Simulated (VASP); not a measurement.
# Li (P6/mmm) in VASP: further runs

Li is run at these levels: PBE; tasks: single point, relaxation of shape and atoms at fixed volume.

Everything below comes from runs of VASP 6.6.1. Logs are shortened: lines on timing, memory, paths and dates and some standing lists are left out, and cuts for length are marked.

## (1) The cell of the first run

The structure is hexagonal, space group P6/mmm (No. 191). Conventional cell: a = 4.824 Å, b = 4.824 Å, c = 2.835 Å, α = 90.00°, β = 90.00°, γ = 120.00°. Within 3.7 Å of Li (site symmetry 6/mmm) lie 14 Li at 2.83 to 3.12 Å. Li (site symmetry -6m2) has 11 Li at 2.78 to 3.12 Å within 3.7 Å.

This isn't the form of Li at room conditions, which is bcc.

## (2) Single point, PBE (19.04 Å³/atom)

The input, INCAR:

```
SYSTEM = Li
PREC = Accurate ; ENCUT = 520
EDIFF = 1E-7 ; ISMEAR = 0
SIGMA = 0.1 ; LREAL = .False.
LASPH = .True. ; NELM = 60
ALGO = Fast ; ISIF = 2
LWAVE = .False. ; LCHARG = .False.
GGA = PE ; NBANDS = 12
```

The input, KPOINTS:

```
regular mesh
0
Gamma
  12 12 14
  0 0 0
```

The input, POSCAR:

```
Li
1.0
    4.8236851830      0.0000000000      0.0000000000
   -2.4118425915      4.1774339083      0.0000000000
    0.0000000000      0.0000000000      2.8347203002
Li
3
Direct
    0.0000000000      0.0000000000      0.0000000000
    0.6666666667      0.3333333333      0.5000000000
    0.3333333333      0.6666666667      0.5000000000
```

Potentials or basis: VASP PAW PBE potentials, release 64 (Li_sv).

Launch:

```
> cat potpaw_PBE.64/Li_sv/POTCAR > POTCAR
> mpirun -np 1 vasp_std > vasp.out
```

OUTCAR:

```text
SYSTEM = Li
   PREC = Accurate
   ENCUT = 520
   EDIFF = 1E-7
   ISMEAR = 0
   LREAL = .False.
   LASPH = .True.
   NELM = 60
   ISIF = 2
   GGA = PE

 ion  position               nearest neighbor table
   1  0.000  0.000  0.000-
   2  0.667  0.333  0.500-
   3  0.333  0.667  0.500-

  LATTYP: Found a hexagonal cell.
 ALAT       =     4.8236851830
 C/A-ratio  =     0.5876669378

  Lattice vectors:

 A1 = (   4.8236851830,   0.0000000000,   0.0000000000)
 A2 = (  -2.4118425915,   4.1774339083,   0.0000000000)
 A3 = (   0.0000000000,   0.0000000000,   2.8347203002)

Analysis of symmetry for initial positions (statically):
=====================================================================
 Subroutine PRICEL returns:
 Original cell was already a primitive cell.

 Routine SETGRP: Setting up the symmetry group for a
 hexagonal supercell.

 Subroutine GETGRP returns: Found 24 space group operations
 (whereof 24 operations were pure point group operations)
 out of a pool of 24 trial point group operations.

The static configuration has the point symmetry D_6h.

Analysis of symmetry for dynamics (positions and initial velocities):
=====================================================================
 Subroutine PRICEL returns:
 Original cell was already a primitive cell.

 Routine SETGRP: Setting up the symmetry group for a
 hexagonal supercell.

 Subroutine GETGRP returns: Found 24 space group operations
 (whereof 24 operations were pure point group operations)
 out of a pool of 24 trial point group operations.

The dynamic configuration has the point symmetry D_6h.

 Subroutine INISYM returns: Found 24 space group operations
 (whereof 24 operations are pure point group operations),
 and found     1 'primitive' translations

----------------------------------------------------------------------------------------

                                     Primitive cell

  volume of cell :      57.1214

  direct lattice vectors                    reciprocal lattice vectors
     4.823685183  0.000000000  0.000000000     0.207310378  0.119690703  0.000000000
    -2.411842592  4.177433908  0.000000000     0.000000000  0.239381405  0.000000000
     0.000000000  0.000000000  2.834720300     0.000000000  0.000000000  0.352768490

  length of vectors
     4.823685183  4.823685183  2.834720300     0.239381405  0.239381405  0.352768490

  position of ions in fractional coordinates (direct lattice)
     0.000000000  0.000000000  0.000000000
     0.666666667  0.333333333  0.500000000
     0.333333333  0.666666667  0.500000000

  ion indices of the primitive-cell ions
   primitive index   ion index
                 1           1
                 2           2
                 3           3

----------------------------------------------------------------------------------------

 KPOINTS: regular mesh

Automatic generation of k-mesh.
 Grid dimensions read from file:
 generate k-points for:   12   12   14

 Generating k-lattice:

  Cartesian coordinates                     Fractional coordinates (reciprocal lattice)
     0.017275865  0.009974225  0.000000000     0.083333333  0.000000000  0.000000000
     0.000000000  0.019948450  0.000000000     0.000000000  0.083333333  0.000000000
     0.000000000  0.000000000  0.025197749     0.000000000  0.000000000  0.071428571

  Length of vectors
     0.019948450  0.019948450  0.025197749

  Shift w.r.t. Gamma in fractional coordinates (k-lattice)
     0.000000000  0.000000000  0.000000000

 Subroutine IBZKPT returns following result:
 ===========================================

 Found    152 irreducible k-points:

 Following reciprocal coordinates:
            Coordinates               Weight
  0.000000  0.000000  0.000000      1.000000
  0.083333 -0.000000  0.000000      6.000000
  0.166667  0.000000  0.000000      6.000000
  0.250000  0.000000  0.000000      6.000000
  0.333333  0.000000  0.000000      6.000000
  0.416667  0.000000  0.000000      6.000000
[... 16 lines left out ...]
  0.250000  0.000000  0.071429     12.000000
[... 43 lines left out ...]

  energy without entropy =       -5.66692400  energy(sigma->0) =       -5.67030335

 E-fermi :   0.8167     XC(G=0):  -7.1983

 val. band max:        0.8125215435   @ k =   0.1667   0.1667   0.0714
 cond. band min:       0.8167611003   @ k =   0.3333   0.1667   0.4286
 fundamental gap:      0.0042395568
 Fermi energy:         0.8167096214

 k-point     1 :       0.0000    0.0000    0.0000
  band No.  band energies     occupation
      1     -45.6816      2.00000
      2     -45.6550      2.00000
      3     -45.5549      2.00000
      4      -2.8332      2.00000
      5       2.9848      0.00000
      6       2.9848      0.00000
      7       3.0417      0.00000
      8       3.0417      0.00000
      9       7.0253      0.00000
     10       7.2327      0.00000
     11      11.3426      0.00000
     12      15.8152      0.00000

 k-point     2 :       0.0833   -0.0000    0.0000
  band No.  band energies     occupation
      1     -45.6812      2.00000
      2     -45.6555      2.00000
      3     -45.5550      2.00000
      4      -2.7897      2.00000
      5       2.2508      0.00000
      6       2.3661      0.00000
      7       3.6164      0.00000
      8       3.7765      0.00000
      9       7.2039      0.00000
     10       7.3876      0.00000
     11      11.3977      0.00000
     12      15.3688      0.00000

 k-point     3 :       0.1667    0.0000    0.0000
  band No.  band energies     occupation
      1     -45.6799      2.00000
      2     -45.6566      2.00000
      3     -45.5551      2.00000
      4      -2.6592      2.00000
      5       1.4459      0.00000
      6       1.8367      0.00000
      7       3.9646      0.00000
      8       4.6541      0.00000
      9       7.6379      0.00000
     10       7.9307      0.00000
     11      11.5626      0.00000
     12      14.5497      0.00000
[... 286 lines left out ...]
 k-point    23 :       0.2500    0.0000    0.0714
  band No.  band energies     occupation
      1     -45.6772      2.00000
      2     -45.6577      2.00000
      3     -45.5546      2.00000
      4      -2.3714      2.00000
      5       0.7471      1.67492
      6       1.5178      0.00000
      7       4.1451      0.00000
      8       5.7364      0.00000
      9       8.0664      0.00000
     10       8.7986      0.00000
     11      11.2103      0.00000
     12      13.5834      0.00000

 k-point    24 :       0.3333    0.0000    0.0714
  band No.  band energies     occupation
      1     -45.6749      2.00000
      2     -45.6599      2.00000
      3     -45.5548      2.00000
      4      -2.0659      2.00000
      5       0.0231      2.00000
      6       1.2232      0.00000
      7       4.1609      0.00000
      8       6.8376      0.00000
      9       8.7319      0.00000
     10       9.9490      0.00000
     11      11.4059      0.00000
     12      12.1782      0.00000

 [... further k-points ...]

------------------------ aborting loop because EDIFF is reached ----------------------------------------

  FORCE on cell =-STRESS in cart. coord.  units (eV):
  Direction    XX          YY          ZZ          XY          YZ          ZX
  --------------------------------------------------------------------------------------
  -------------------------------------------------------------------------------------
  Total        0.3211140      0.3211140      0.2933707      0.0000000      0.0000000      0.0000000
  in kB        9.0068104      9.0068104      8.2286508      0.0000000      0.0000000      0.0000000
  external PRESSURE =       8.7474239 kB  Pullay stress =       0.0000000 kB

 VOLUME and BASIS-vectors are now :
 -----------------------------------------------------------------------------
  energy-cutoff  :      520.00
  volume of cell :       57.12
      direct lattice vectors                 reciprocal lattice vectors
     4.823685183  0.000000000  0.000000000     0.207310378  0.119690703  0.000000000
    -2.411842592  4.177433908  0.000000000     0.000000000  0.239381405  0.000000000
     0.000000000  0.000000000  2.834720300     0.000000000  0.000000000  0.352768490

 POSITION                                       TOTAL-FORCE (eV/Angst)
 -----------------------------------------------------------------------------------
      0.00000      0.00000      0.00000         0.000000      0.000000      0.000000
      2.41184      1.39248      1.41736        -0.000000      0.000000      0.000000
     -0.00000      2.78496      1.41736         0.000000     -0.000000      0.000000
 -----------------------------------------------------------------------------------
    total drift:                                0.000000      0.000000     -0.000000

  FREE ENERGIE OF THE ION-ELECTRON SYSTEM (eV)
  ---------------------------------------------------
  free  energy   TOTEN  =        -5.6736827022 eV

  energy  without entropy=       -5.6669239965  energy(sigma->0) =       -5.67030335
```

It took 76 s on 1 thread of Intel Xeon Platinum 8488C (Sapphire Rapids), shared host; peak memory 0.2 GiB.

What came out:

* Free energy: -5.6737 eV
* Band gap on the k mesh: zero (an odd number of electrons rules out a gap without spin polarisation)

Caveat: the cutoff is under 1.25 times the usual one of these potentials, so pressure, stress and relaxed cells hold a basis-set (Pulay) error.

## (3) Single point, PBE (19.65 Å³/atom)

This run uses another cell than the first one, of 19.65 Å³/atom.

The input, INCAR:

```
SYSTEM = Li
PREC = Accurate
ENCUT = 520
EDIFF = 1E-7
ISMEAR = 0
SIGMA = 0.1
LREAL = .False.
LASPH = .True.
NELM = 100
ALGO = Normal
ISIF = 2
LWAVE = .False.
LCHARG = .True.
GGA = PE
LELF = .True.
LVHAR = .True.
NBANDS = 12
```

The input, KPOINTS:

```
Automatic mesh
0
Gamma
  12 12 14
  0 0 0
```

The input, POSCAR:

```
Li
1.0
    4.8744645481      0.0000000000      0.0000000000
   -2.4372322740      4.2214101285      0.0000000000
    0.0000000000      0.0000000000      2.8645616542
Li
3
Direct
    0.0000000000      0.0000000000      0.0000000000
    0.6666666667      0.3333333333      0.5000000000
    0.3333333333      0.6666666667      0.5000000000
```

Potentials or basis: VASP PAW PBE potentials, release 64 (Li_sv).

Launch:

```
> cat potpaw_PBE.64/Li_sv/POTCAR > POTCAR
> mpirun -np 1 vasp_std > vasp.out
```

Wall time 62 s (1 thread of Intel Xeon Platinum 8488C (Sapphire Rapids), shared host); peak memory 0.21 GiB.

The run converged. Its results:

| Item | Value |
| --- | --- |
| Free energy | -5.6820 eV |
| Band gap on the k mesh | zero (an odd number of electrons rules out a gap without spin polarisation) |

Levels at points of the mesh, in eV from the Fermi level:
```tsv
k point	band 2	band 3	band 4	band 5	band 6	band 7
(0.00, 0.00, 0.00)	-46.53	-46.43	-3.61	2.13	2.13	2.19
(0.50, 0.00, 0.00)	-46.53	-46.43	-2.07	-2.05	0.09	3.19
(0.00, 0.00, 0.50)	-46.51	-46.41	-0.56	0.12	5.53	5.56
(0.50, 0.00, 0.50)	-46.52	-46.41	0.58	0.71	2.00	3.09
```

Caveat: the cutoff is under 1.25 times the usual one of these potentials, so pressure, stress and relaxed cells hold a basis-set (Pulay) error.

## (4) Single point, PBE (21.47 Å³/atom)

This run uses another cell than the first one, of 21.47 Å³/atom.

The input, INCAR:

```
SYSTEM = Li
ALGO = Normal
EDIFF = 1E-7
ENCUT = 520
GGA = PE
ISIF = 2
ISMEAR = 0
LASPH = .True.
LCHARG = .False.
LREAL = .False.
LWAVE = .False.
NBANDS = 12
NELM = 60
PREC = Accurate
SIGMA = 0.1
```

The input, KPOINTS:

```
k-points
0
Gamma
  12 12 14
  0 0 0
```

The input, POSCAR:

```
Li
1.0
    5.0207850235      0.0000000000      0.0000000000
   -2.5103925117      4.3481273773      0.0000000000
    0.0000000000      0.0000000000      2.9505493599
Li
3
Direct
    0.0000000000      0.0000000000      0.0000000000
    0.6666666667      0.3333333333      0.5000000000
    0.3333333333      0.6666666667      0.5000000000
```

Launch:

```
> cat potpaw_PBE.64/Li_sv/POTCAR > POTCAR
> mpirun -np 1 vasp_std > vasp.out
```

It took 89 s on 1 thread of Intel Xeon Platinum 8488C (Sapphire Rapids), shared host; peak memory 0.22 GiB.

The run converged. Its results:

```
Free energy            : -5.6772 eV
Band gap on the k mesh : zero (an odd number of electrons rules out a gap without spin polarisation)
```

Levels at points of the mesh, in eV from the Fermi level:
| k point | band 1 | band 2 | band 3 | band 4 | band 5 | band 6 | band 7 | band 8 |
| --- | --- | --- | --- | --- | --- | --- | --- | --- |
| (0.00, 0.00, 0.00) | -46.70 | -46.68 | -46.59 | -3.50 | 2.04 | 2.04 | 2.10 | 2.10 |
| (0.50, 0.00, 0.00) | -46.69 | -46.69 | -46.59 | -2.01 | -1.98 | 0.11 | 2.90 | 7.79 |
| (0.00, 0.00, 0.50) | -46.69 | -46.67 | -46.58 | -0.52 | 0.07 | 5.21 | 5.24 | 5.24 |
| (0.50, 0.00, 0.50) | -46.68 | -46.68 | -46.58 | 0.58 | 0.68 | 1.88 | 2.81 | 3.85 |

Caveat: the cutoff is under 1.25 times the usual one of these potentials, so pressure, stress and relaxed cells hold a basis-set (Pulay) error.

## (5) Relaxation of shape and atoms at fixed volume, PBE (17.83 Å³/atom)

This run uses another cell than the first one, of 17.83 Å³/atom.

The input, INCAR:

```
  PREC = Accurate
  ENCUT = 600
  EDIFF = 1E-7
  ISMEAR = 0
  SIGMA = 0.1
  LREAL = False
  LASPH = True
  NELM = 100
  ALGO = Fast
  ISIF = 4
  LWAVE = False
  LCHARG = False
  GGA = PE
  IBRION = 2
  NSW = 50
  EDIFFG = -0.01
```

The input, KPOINTS:

```
Automatic mesh
0
Gamma
  12 12 14
```

The input, POSCAR:

```
Li
1.0
    4.7187890405      0.0000000000      0.0000000000
   -2.3593945202      4.0865911842      0.0000000000
    0.0000000000      0.0000000000      2.7730763053
Li
3
Direct
    0.0000000000      0.0000000000      0.0000000000
    0.6666666667      0.3333333333      0.5000000000
    0.3333333333      0.6666666667      0.5000000000
```

Launch:

```
> cat potpaw_PBE.64/Li_sv/POTCAR > POTCAR
> mpirun -np 1 vasp_std > vasp.out
```

It took 96 s on 1 thread of Intel Xeon Platinum 8488C (Sapphire Rapids), shared host; peak memory 0.22 GiB.

The run converged. Its results:

| Quantity | Value |
| --- | --- |
| Free energy | -5.6373 eV |
| Energy gained by relaxing | 0.0 meV/atom |
| Ionic steps | 2 |
| Pressure after relaxing | 2.0 GPa |
| Band gap on the k mesh | zero (an odd number of electrons rules out a gap without spin polarisation) |

Stress tensor (GPa, compression positive):
```
2.08 0.00 0.00
0.00 2.08 0.00
0.00 0.00 1.95
```

Final structure:
```cif
data_structure
_symmetry_space_group_name_H-M 'P 1'
_symmetry_Int_Tables_number 1
_cell_length_a 4.7201
_cell_length_b 4.7201
_cell_length_c 2.7715
_cell_angle_alpha 90.000
_cell_angle_beta 90.000
_cell_angle_gamma 120.000
_cell_volume 53.48
loop_
_atom_site_label
_atom_site_type_symbol
_atom_site_fract_x
_atom_site_fract_y
_atom_site_fract_z
_atom_site_occupancy
Li1 Li 0.00000 0.00000 0.00000 1
Li2 Li 0.66667 0.33333 0.50000 1
Li3 Li 0.33333 0.66667 0.50000 1
```

Levels at points of the mesh, in eV from the Fermi level:
```csv
k point,band 1,band 2,band 3,band 4,band 5,band 6,band 7,band 8
"(0.00, 0.00, 0.00)",-46.39,-46.35,-46.25,-3.73,2.24,2.24,2.30,2.30
"(0.50, 0.00, 0.00)",-46.38,-46.36,-46.25,-2.14,-2.11,0.05,3.53,8.77
"(0.00, 0.00, 0.50)",-46.37,-46.34,-46.24,-0.60,0.19,5.90,5.93,5.93
"(0.50, 0.00, 0.50)",-46.36,-46.35,-46.24,0.58,0.75,2.13,3.41,4.33
```

Caveat: the cutoff is under 1.25 times the usual one of these potentials, so pressure, stress and relaxed cells hold a basis-set (Pulay) error.

## (6) Relaxation of shape and atoms at fixed volume, PBE (18.43 Å³/atom)

This run uses another cell than the first one, of 18.43 Å³/atom.

The input, INCAR:

```
PREC = Accurate
ENCUT = 600
EDIFF = 1E-7
ISMEAR = 0
SIGMA = 0.1
LREAL = False
LASPH = True
NELM = 80
ALGO = Normal
ISIF = 4
LWAVE = False
LCHARG = False
GGA = PE
IBRION = 2
NSW = 50
EDIFFG = -0.01
```

KPOINTS is that of step 5.

The input, POSCAR:

```
Li
1.0
    4.7718135802      0.0000000000      0.0000000000
   -2.3859067901      4.1325117826      0.0000000000
    0.0000000000      0.0000000000      2.8042370742
Li
3
Direct
    0.0000000000      0.0000000000      0.0000000000
    0.6666666667      0.3333333333      0.5000000000
    0.3333333333      0.6666666667      0.5000000000
```

Potentials or basis: VASP PAW PBE potentials, release 64 (Li_sv).

Launch:

```
> cat potpaw_PBE.64/Li_sv/POTCAR > POTCAR
> mpirun -np 1 vasp_std > vasp.out
```

It took 72 s on 1 thread of Intel Xeon Platinum 8488C (Sapphire Rapids), shared host; peak memory 0.21 GiB.

Results (log left out):

- Free energy: -5.6587 eV
- Pressure after relaxing: 1.4 GPa
- Band gap on the k mesh: zero (an odd number of electrons rules out a gap without spin polarisation)

Stress tensor (GPa, compression positive):
```
1.42 0.00 0.00
0.00 1.42 0.00
0.00 0.00 1.31
```

Final structure:
```
CELL_PARAMETERS angstrom
4.77181 0.00000 0.00000
-2.38591 4.13251 0.00000
0.00000 0.00000 2.80424
ATOMIC_POSITIONS crystal
Li 0.00000 0.00000 0.00000
Li 0.66667 0.33333 0.50000
Li 0.33333 0.66667 0.50000
```

Levels at points of the mesh, in eV from the Fermi level:
```csv
k point,band 2,band 3,band 4,band 5,band 6,band 7
"(0.00, 0.00, 0.00)",-46.41,-46.31,-3.69,2.20,2.20,2.26
"(0.50, 0.00, 0.00)",-46.42,-46.31,-2.12,-2.09,0.07,3.41
"(0.00, 0.00, 0.50)",-46.40,-46.30,-0.59,0.16,5.77,5.80
"(0.50, 0.00, 0.50)",-46.41,-46.30,0.58,0.73,2.08,3.29
```

Caveat: the cutoff is under 1.25 times the usual one of these potentials, so pressure, stress and relaxed cells hold a basis-set (Pulay) error.

## (7) Summary

```tsv
task	cell	cutoff (eV)	gap on the mesh (eV)	pressure (GPa)
single point	a = 4.824, b = 4.824, c = 2.835 Å, angles 90.0, 90.0, 120.0°, 3 atoms	520	none	-
single point	a = 4.874, b = 4.874, c = 2.865 Å, angles 90.0, 90.0, 120.0°, 3 atoms	520	none	-
single point	a = 5.021, b = 5.021, c = 2.951 Å, angles 90.0, 90.0, 120.0°, 3 atoms	520	none	-
relaxation of shape and atoms at fixed volume	relaxed from a = 4.719, b = 4.719, c = 2.773 Å, angles 90.0, 90.0, 120.0°, 3 atoms	600	none	2.0
relaxation of shape and atoms at fixed volume	relaxed from a = 4.772, b = 4.772, c = 2.804 Å, angles 90.0, 90.0, 120.0°, 3 atoms	600	none	1.4
```

Alike in all rows: level PBE; potentials or basis VASP PAW PBE potentials, release 64 (Li_sv); no spin polarisation; k mesh 12 × 12 × 14; smearing gaussian 0.1 eV.

Caveats: the cutoff is under 1.25 times the usual one of these potentials, so pressure, stress and relaxed cells hold a basis-set (Pulay) error.

Total energies depend on the potentials used, so only differences within one code and one set of settings carry meaning.

The gap in the log of VASP goes by the Fermi energy; the results here count the filled bands.